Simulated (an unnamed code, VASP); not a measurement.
**CsPb2Br5: VASP beside the unnamed code**

```
Cs Pb Br
1.0
    -4.30307    4.30307    8.03387
     4.30307   -4.30307    8.03387
     4.30307    4.30307   -8.03387
Cs Pb Br
2 4 10
Direct
  0.75000 0.75000 0.00000
  0.25000 0.25000 0.00000
  0.66932 0.83068 0.50000
  0.33068 0.16932 0.50000
  0.83068 0.33068 0.16137
  0.16932 0.66932 0.83863
  0.50000 0.50000 0.00000
  0.00000 0.00000 0.00000
  0.72294 0.52999 0.50000
  0.27706 0.47001 0.50000
  0.02999 0.22294 0.50000
  0.97001 0.77706 0.50000
  0.52999 0.02999 0.80705
  0.47001 0.97001 0.19295
  0.22294 0.72294 0.19295
  0.77706 0.27706 0.80705
```

Alike in both runs: functional PBE; k mesh 4 × 4 × 4; no spin polarisation.

The unnamed code relaxed the structure, and its values are those at the end. VASP's run is a single point on that final structure, the one shown.

|  | VASP | unnamed code |
| --- | --- | --- |
| version | VASP 6.6.1 | unnamed code |
| potentials or method | VASP PAW PBE potentials, release 64 (Cs_sv, Pb_d, Br) | scalar-relativistic, plane waves, PAW |
| plane-wave cutoff (eV) | 520 | 420 |
| occupations | gaussian, width 0.01 eV | fixed |
| valence electrons in the cell | 144 | 144 |

VASP gave:

* gap on the k mesh at the Fermi level (eV): 3.08
* least direct gap on the mesh (eV): 3.17
* pressure (GPa): 0.0

Task: What did the unnamed code give for the same quantities?

Result: gap on the k mesh at the Fermi level (eV): 3.08; least direct gap on the mesh (eV): 3.18; pressure (GPa): 0.0.

Neither program's run includes spin-orbit coupling.

Run times:

- unnamed code: 24 s of wall time on 8 threads of an AMD EPYC 9R14 (Zen 4), started by `dft run input.yaml --threads 8 --pin off --max-ram 22528MiB --backend cpu --events-out ev --progress --plain --runs-dir out`.

Each time is that of a single run on a shared host, so it is rough. The unnamed code's time covers its whole relaxation, of 4 steps. The unnamed code was a development build. These times show the scale of the cost.
